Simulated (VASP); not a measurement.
# Si16HC16 (a cell with a defect) in VASP: further runs

The runs below take Si16HC16 (a cell with a defect) through single point, relaxation of the atoms, with PBE.

Everything below comes from runs of VASP 6.6.1. Logs are shortened: lines on timing, memory, paths and dates and some standing lists are left out, and cuts for length are marked.

## (1) The cell of the first run

The cell holds a defect, 33 atoms: a = 6.188 Å, b = 6.188 Å, c = 10.129 Å, α = 90.00°, β = 90.00°, γ = 120.00°.

## (2) Single point, PBE, collinear spin (with an interstitial atom, then relaxed in part)

The input, INCAR:

```
ALGO = Normal
EDIFF = 1E-6
ENCUT = 520
GGA = PE
ISIF = 2
ISMEAR = 0
ISPIN = 2
KPAR = 2
LASPH = T
LCHARG = F
LORBIT = 11
LREAL = Auto
LWAVE = F
MAGMOM = 0 0.111 0.111 0.111 0 0 0 0 0 0 0.111 0 0 0 0 0 0 0.111 0.111 0.111 0 0 0 0 0 0 0 0 0.111 0 0 0 0.111
NBANDS = 90
NELM = 150
PREC = Accurate
SIGMA = 0.01
```

The input, KPOINTS:

```
k-points
0
Gamma
  2 2 2
```

The input, POSCAR:

```
Si16HC16
1.0
    6.1882403622     -0.0000000001      0.0000000000
   -3.0941201812     -5.3591733584      0.0000000000
    0.0000000000      0.0000000000    -10.1293391982
Si C H
16 16 1
Direct
    0.1662153981      0.3348020392      0.0628680507
    0.6675080843      0.3374157293      0.0634349430
    0.1635256363      0.8334595118      0.0634522358
    0.6676856153      0.8333229754      0.0634811575
    0.8326042689      0.1679565749      0.5635164697
    0.3330320094      0.1678926704      0.5635119583
    0.8328292976      0.6680889279      0.5634929700
    0.3329663039      0.6683010144      0.5635127286
   -0.0002860740      0.5012529200      0.3139848031
    0.4988954289      0.5011350977      0.3139591538
   -0.0001309926      1.0021384671      0.3139549338
    0.4996040685      1.0014177914      0.3141733376
   -0.0000953984      0.5010922470      0.8124334221
    0.4988140611      0.5010174742      0.8124684654
   -0.0000211064      1.0021857747      0.8124776944
    0.4995856513      1.0013945021      0.8140965834
    0.1661426887      0.3349361182      0.2513714832
    0.6658026685      0.3341889858      0.2525597779
    0.1668587174      0.8352658542      0.2525932244
    0.6659646401      0.8351165131      0.2526592071
    0.8322694287      0.1677994594      0.7513236497
    0.3332466226      0.1677224991      0.7512867518
    0.8328715710      0.6681467138      0.7515764673
    0.3331793750      0.6687078754      0.7513306287
   -0.0002995139      0.0017328871      0.5013190518
    0.4995382534      0.0013742022      0.5011046410
   -0.0003640733      0.5013250933      0.5012899921
    0.4992229544      0.5012548585      0.5013110798
    0.0016082575      0.0053289594      0.9990980310
    0.4996060152      0.0013371141      1.0016691712
    0.0014989342      0.4994833271      0.9989602766
    0.4956560331      0.4993698026      0.9990724030
    0.8333170886      0.6675301090      0.1251444180
```

Potentials or basis: VASP PAW PBE potentials, release 64 (Si, C, H).

Launch:

```sh
> cat potpaw_PBE.64/Si/POTCAR potpaw_PBE.64/C/POTCAR potpaw_PBE.64/H/POTCAR > POTCAR
> mpirun -np 4 vasp_std > vasp.out
```

OUTCAR:

```text
EDIFF = 1E-6
   ENCUT = 520
   GGA = PE
   ISIF = 2
   ISMEAR = 0
   ISPIN = 2
   LASPH = T
   LORBIT = 11
   LREAL = Auto
   NELM = 150
   PREC = Accurate

 ion  position               nearest neighbor table
   1  0.166  0.335  0.063-  32 1.88  29 1.88  31 1.88  17 1.91   2 3.09   4 3.09   3 3.09   3 3.09
                             4 3.09   2 3.09  15 3.10  14 3.10  13 3.10  11 3.11  10 3.11   9 3.11
   2  0.668  0.337  0.063-  33 1.88  32 1.90  31 1.91  30 1.91  18 1.92   4 3.07   3 3.07   1 3.09
                             1 3.09   9 3.10  10 3.10  16 3.10  14 3.10  13 3.10  12 3.11   3 3.12
   3  0.164  0.833  0.063-  33 1.88  29 1.90  31 1.91  30 1.91  19 1.92   4 3.07   2 3.07   1 3.09
                             1 3.09   9 3.10  11 3.10  16 3.10  15 3.10  13 3.10  12 3.11   2 3.12
   4  0.668  0.833  0.063-  33 1.88  29 1.90  32 1.91  30 1.91  20 1.92   3 3.07   2 3.07   1 3.09
                             1 3.09  11 3.10  10 3.10  16 3.10  15 3.10  14 3.10  12 3.11   2 3.12
   5  0.833  0.168  0.564-  26 1.89  25 1.89  27 1.89  21 1.90  13 3.09  15 3.09   6 3.09   8 3.09
                            12 3.09   7 3.09   7 3.09  11 3.09   9 3.10   8 3.10   6 3.10  16 3.10
   6  0.333  0.168  0.564-  26 1.89  25 1.89  28 1.89  22 1.90  15 3.09  14 3.09   5 3.09   8 3.09
                            12 3.09   7 3.09   7 3.09  11 3.09  10 3.10   8 3.10   5 3.10  16 3.10
   7  0.833  0.668  0.563-  27 1.90  28 1.90  25 1.90  23 1.91  13 3.09  14 3.09  15 3.09   8 3.09
                             5 3.09   6 3.09   6 3.09   5 3.09   8 3.09   9 3.10  10 3.10  11 3.10
   8  0.333  0.668  0.564-  26 1.89  28 1.89  27 1.89  24 1.90  13 3.09  14 3.09   6 3.09   5 3.09
                            12 3.09   7 3.09   7 3.09  10 3.09   9 3.09   5 3.10   6 3.10  16 3.10
   9  1.000  0.501  0.314-  17 1.89  18 1.89  19 1.89  27 1.90  11 3.09  10 3.09  12 3.09  12 3.09
[... 16 lines left out ...]
  18  0.666  0.334  0.253-  12 1.89  10 1.89   9 1.89   2 1.92
  19  0.167  0.835  0.253-  12 1.89  11 1.89   9 1.89   3 1.92
  20  0.666  0.835  0.253-  12 1.89  11 1.89  10 1.89   4 1.92
  21  0.832  0.168  0.751-  13 1.89  15 1.89  16 1.89   5 1.90
  22  0.333  0.168  0.751-  15 1.89  14 1.89  16 1.89   6 1.90
[... 8 lines left out ...]
  31  0.001  0.499  0.999-   1 1.88  13 1.89   3 1.91   2 1.91
  32  0.496  0.499  0.999-   1 1.88  14 1.89   2 1.90   4 1.91
  33  0.833  0.668  0.125-   2 1.88   3 1.88   4 1.88

  LATTYP: Found a hexagonal cell.
 ALAT       =     6.1882403622
 C/A-ratio  =     1.6368690622

  Lattice vectors:

 A1 = (   6.1882403622,  -0.0000000001,   0.0000000000)
 A2 = (  -3.0941201812,  -5.3591733584,   0.0000000000)
 A3 = (   0.0000000000,   0.0000000000, -10.1293391982)

Analysis of symmetry for initial positions (statically):
=====================================================================
 Subroutine PRICEL returns:
 Original cell was already a primitive cell.

 Routine SETGRP: Setting up the symmetry group for a
 hexagonal supercell.

 Subroutine GETGRP returns: Found  1 space group operations
 (whereof  1 operations were pure point group operations)
 out of a pool of 24 trial point group operations.

The static configuration has the point symmetry C_1 .

Analysis of symmetry for dynamics (positions and initial velocities):
=====================================================================
 Subroutine PRICEL returns:
 Original cell was already a primitive cell.

 Routine SETGRP: Setting up the symmetry group for a
 hexagonal supercell.

 Subroutine GETGRP returns: Found  1 space group operations
 (whereof  1 operations were pure point group operations)
 out of a pool of 24 trial point group operations.

The dynamic configuration has the point symmetry C_1 .

Analysis of structural, dynamic, and magnetic symmetry:
=====================================================================
 Subroutine PRICEL returns:
 Original cell was already a primitive cell.

 Routine SETGRP: Setting up the symmetry group for a
 hexagonal supercell.

 Subroutine GETGRP returns: Found  1 space group operations
 (whereof  1 operations were pure point group operations)
 out of a pool of 24 trial point group operations.

The overall configuration has the point symmetry C_1 .

 Subroutine INISYM returns: Found  1 space group operations
 (whereof  1 operations are pure point group operations),
 and found     1 'primitive' translations

----------------------------------------------------------------------------------------

                                     Primitive cell

  volume of cell :     335.9279

  direct lattice vectors                    reciprocal lattice vectors
[... 126 lines left out ...]
   ISPIN  =      2    spin polarized calculation?
   LNONCOLLINEAR =      F non collinear calculations
   LSORBIT =      F    spin-orbit coupling
   LASPH  =      T    aspherical Exc in radial PAW
   ENCUT  =  520.0 eV  38.22 Ry    6.18 a.u.  11.51 11.51 18.83*2*pi/ulx,y,z
   NELM   =    150;   NELMIN=  2; NELMDL= -5     # of ELM steps
   EDIFF  = 0.1E-05   stopping-criterion for ELM
   LREAL  =      T    real-space projection
   EDIFFG = 0.1E-04   stopping-criterion for IOM
   NSW    =      0    number of steps for IOM
   IBRION =     -1    ionic relax: 0-MD 1-quasi-New 2-CG
   NFREE  =      0    steps in history (QN), initial steepest desc. (CG)
   ISIF   =      2    stress and relaxation
   ISYM   =      2    0-nonsym 1-usesym 2-fastsym
   POTIM  = 0.5000    time-step for ionic-motion
   TEBEG  =    0.0;   TEEND  =   0.0 temperature during run
   PSTRESS=    0.0 pullay stress
   NELECT =     129.0000    total number of electrons
   NUPDOWN=      -1.0000    fix difference up-down
   EMIN   =  10.00;   EMAX   =-10.00  energy-range for DOS
   EFERMI =   0.00;   METHOD = LEGACY
   ISMEAR =     0;   SIGMA  =   0.01  broadening in eV -4-tet -1-fermi 0-gaus
   EFERMI_NEDOS =   21; number of points for ismear=-14 and -15
   IALGO  =     38    algorithm
   IMIX   =      4    mixing-type and parameters
     AMIX     =   0.40;   BMIX     =  1.00
     AMIX_MAG =   1.60;   BMIX_MAG =  1.00
  volume/ion in A,a.u.               =      10.18        68.70
  Fermi-wavevector in a.u.,A,eV,Ry     =   1.189934  2.248648 19.265058  1.415942
  Thomas-Fermi vector in A             =   2.326030
   LORBIT       =     11    0 simple, 1 ext, 2 COOP (PROOUT), +10 PAW based schemes
   GGA     = PE    functional components
   LHFCALC =     F    Hartree Fock is set to
   AEXX    =    0.0000 exact exchange contribution
   IVDW    =     0    specifies the selected vdW correction
   LEPSILON=     F    determine dielectric tensor
   LRPA    =     F    only Hartree local field effects (RPA)
 spin polarized calculation
 Gauss-broadening in eV      SIGMA  =   0.01
  energy-cutoff  :      520.00
  volume of cell :      335.93
 maximum number of plane-waves:      9074
 NGX is ok and might be reduce to    48

 number of electron     129.0000004 magnetization       0.5000258

 Free energy of the ion-electron system (eV)
  ---------------------------------------------------
  ext. energy  EPLUGINS =         0.00000000
  ---------------------------------------------------
  free energy    TOTEN  =      -240.59739105 eV

  energy without entropy =     -240.59646925  energy(sigma->0) =     -240.59693015

 E-fermi :   8.3088     XC(G=0): -11.3267

 val. band max:        8.2427500992   @ k =   0.0000   0.5000   0.5000
 cond. band min:       8.3090806309   @ k =   0.5000   0.5000   0.0000
 fundamental gap:      0.0663305317
 Fermi energy:         8.3088302911

 spin component 1

 k-point     1 :       0.0000    0.0000    0.0000
  band No.  band energies     occupation
      1      -7.3885      1.00000
      2      -6.2572      1.00000
      3      -6.1338      1.00000
      4      -3.9721      1.00000
      5      -3.9714      1.00000
      6      -3.9293      1.00000
[... 621 lines left out ...]
     75      13.5211      0.00000
     76      13.5404      0.00000
 Fermi energy:         8.3088302911

 spin component 2

 k-point     1 :       0.0000    0.0000    0.0000
  band No.  band energies     occupation
      1      -7.3635      1.00000
      2      -6.2264      1.00000
      3      -6.1217      1.00000
      4      -3.9570      1.00000
      5      -3.9561      1.00000
      6      -3.9165      1.00000
[... 621 lines left out ...]
     75      13.5317      0.00000
     76      13.5500      0.00000
 [bands above 76 left out]

------------------------ aborting loop because EDIFF is reached ----------------------------------------

  FORCE on cell =-STRESS in cart. coord.  units (eV):
  Direction    XX          YY          ZZ          XY          YZ          ZX
  --------------------------------------------------------------------------------------
  -------------------------------------------------------------------------------------
  Total        3.8003772      3.7919232      0.7911488     -0.0139969      0.0158568      0.0139482
  in kB       18.1255497     18.0852292      3.7733113     -0.0667570      0.0756275      0.0665247
  external PRESSURE =      13.3280301 kB  Pullay stress =       0.0000000 kB

 VOLUME and BASIS-vectors are now :
 -----------------------------------------------------------------------------
  energy-cutoff  :      520.00
  volume of cell :      335.93
      direct lattice vectors                 reciprocal lattice vectors
     6.188240362 -0.000000000  0.000000000     0.161596826 -0.093297971  0.000000000
    -3.094120181 -5.359173358  0.000000000    -0.000000000 -0.186595942  0.000000000
     0.000000000  0.000000000-10.129339198     0.000000000  0.000000000 -0.098723123

 POSITION                                       TOTAL-FORCE (eV/Angst)
 -----------------------------------------------------------------------------------
     -0.00734     -1.79426     -0.63681        -0.003659     -0.001244     -0.003727
      3.08670     -1.80827     -0.64255         0.002420     -0.009294      0.000492
     -1.56689     -4.46665     -0.64273        -0.005751      0.003879     -0.001488
      1.55340     -4.46592     -0.64302         0.000372      0.002045     -0.007047
      4.63268     -0.90011     -5.70805        -0.004762      0.000782     -0.000092
      1.54140     -0.89977     -5.70800         0.000500     -0.000301      0.001692
[... 25 lines left out ...]
      1.52213     -2.67621    -10.11994         0.003186     -0.009585     -0.004629
      3.09135     -3.57741     -1.26763        -0.006748     -0.005124      0.000217
 -----------------------------------------------------------------------------------
    total drift:                                0.105876      0.093141      0.033444

  FREE ENERGIE OF THE ION-ELECTRON SYSTEM (eV)
  ---------------------------------------------------
  free  energy   TOTEN  =      -240.5973910548 eV

  energy  without entropy=     -240.5964692451  energy(sigma->0) =     -240.59693015

 total charge

# of ion       s       p       d       tot
------------------------------------------
    1        0.707   0.966   0.000   1.673
    2        0.697   0.953   0.000   1.650
    3        0.697   0.953   0.000   1.650
    4        0.697   0.952   0.000   1.649
    5        0.703   0.964   0.000   1.667
    6        0.703   0.964   0.000   1.667
[... 25 lines left out ...]
   32        0.838   1.695   0.000   2.533
   33        0.494   0.021   0.000   0.515
--------------------------------------------------
tot         25.085  42.596   0.000  67.682

 magnetization (x)

# of ion       s       p       d       tot
------------------------------------------
    1       -0.000   0.003   0.000   0.003
    2        0.003  -0.002   0.000   0.001
    3        0.003  -0.002   0.000   0.001
    4        0.003  -0.002   0.000   0.001
    5        0.001   0.001   0.000   0.001
    6        0.001   0.001   0.000   0.001
[... 25 lines left out ...]
   32        0.002   0.018   0.000   0.021
   33        0.126   0.001   0.000   0.127
--------------------------------------------------
tot          0.155   0.118   0.000   0.273
```

It took 3.4 min on 4 MPI ranks of Intel Xeon Platinum 8488C (Sapphire Rapids), shared host; peak memory 0.47 GiB.

Results:

| Quantity | Value |
| --- | --- |
| Free energy | -240.5974 eV |
| Pressure | 1.3 GPa |
| Largest force | 0.018 eV/Å |
| Net moment | 0.50 μB per cell |
| Site moments | Si +0.00, +0.01, -0.00 (each value once); C +0.00, +0.01, -0.00, +0.02 (each value once); H +0.13 μB |
| Valence electrons inside the program's atomic spheres | Si 1.67, 1.65, 1.66 (each value once); C 2.54, 2.53, 2.52 (each value once); H 0.52 |

Forces in eV/Å, atoms in the order of the input:
```
Si  -0.004 -0.001 -0.004
Si   0.002 -0.009  0.000
Si  -0.006  0.004 -0.001
Si   0.000  0.002 -0.007
Si  -0.005  0.001  0.000
Si   0.001  0.000  0.002
Si  -0.002 -0.005 -0.001
Si  -0.001 -0.008 -0.001
Si   0.008 -0.002  0.008
Si  -0.006 -0.004  0.001
Si  -0.002 -0.006 -0.002
Si  -0.008 -0.004 -0.010
Si  -0.006 -0.002 -0.005
Si   0.001 -0.004 -0.006
Si  -0.004  0.001 -0.007
Si  -0.002 -0.001  0.006
C    0.008  0.008  0.002
C   -0.001  0.008  0.008
C    0.006  0.001  0.009
C   -0.006  0.000  0.017
C    0.001  0.007 -0.001
C    0.009  0.005 -0.005
C    0.005  0.005  0.012
C    0.006 -0.002  0.002
C    0.005  0.008  0.002
C    0.006  0.002 -0.010
C    0.004  0.006 -0.004
C    0.011  0.005  0.002
C   -0.004  0.007 -0.003
C    0.003 -0.001  0.009
C   -0.015 -0.006 -0.009
C    0.003 -0.010 -0.005
H   -0.007 -0.005  0.000
```

Stress tensor (GPa, compression positive):
```
 1.81 -0.01  0.01
-0.01  1.81  0.01
 0.01  0.01  0.38
```

Caveat: the k points lie up to 0.59 Å⁻¹ apart; the cell differs from its parent crystal (with an interstitial atom, then relaxed in part).

(Part 1 of 2 ends here.)
